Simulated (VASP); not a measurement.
Here is a VASP 6.6.1 calculation.

Contents of INCAR:

```
SYSTEM = Pd
  PREC = Accurate
  ENCUT = 500
  EDIFF = 1E-7
  ISMEAR = 0
  SIGMA = 0.1
  LREAL = .False.
  LASPH = .True.
  NELM = 120
  ALGO = Normal
  ISIF = 3
  LWAVE = .False.
  LCHARG = .False.
  GGA = PE
  IVDW = 12
  IBRION = 2
  NSW = 70
  EDIFFG = -0.005
  GGA_COMPAT = .False.
  NELMIN = 4
```

File KPOINTS:

```
Automatic mesh
0
Gamma
  18 18 18
  0 0 0
```

The input POSCAR:

```
Pd
1.0
    0.0000000000      1.9711878716      1.9711878716
    1.9711878716      0.0000000000      1.9711878716
    1.9711878716      1.9711878716      0.0000000000
Pd
1
Direct
    0.0000000000      0.0000000000      0.0000000000
```

Potentials or basis: VASP PAW PBE potentials, release 64 (Pd).

Launch:

```sh
$ cat potpaw_PBE.64/Pd/POTCAR > POTCAR
$ mpirun -np 1 vasp_std > vasp.out
```

What does it give for the relaxed cell?

a = 2.749 Å, b = 2.749 Å, c = 2.749 Å, α = 60.00°, β = 60.00°, γ = 60.00°.

Estimate the space group after relaxing (to 0.1 Å).

Fm-3m (No. 225).

Predict the relaxed volume.

14.68 Å³/atom.

Estimate the band gap on the k mesh.

zero (bands 5 and 6 overlap by 1.60 eV).

Final structure:
```cif
data_structure
_symmetry_space_group_name_H-M 'P 1'
_symmetry_Int_Tables_number 1
_cell_length_a 2.7486
_cell_length_b 2.7486
_cell_length_c 2.7486
_cell_angle_alpha 60.000
_cell_angle_beta 60.000
_cell_angle_gamma 60.000
_cell_volume 14.68
loop_
_atom_site_label
_atom_site_type_symbol
_atom_site_fract_x
_atom_site_fract_y
_atom_site_fract_z
_atom_site_occupancy
Pd1 Pd 0.00000 0.00000 0.00000 1
```

The PBE+D3(BJ) cell relaxation behind this took 71 s of wall time on one MPI rank of Intel Xeon 8481C. The host was shared with other jobs.
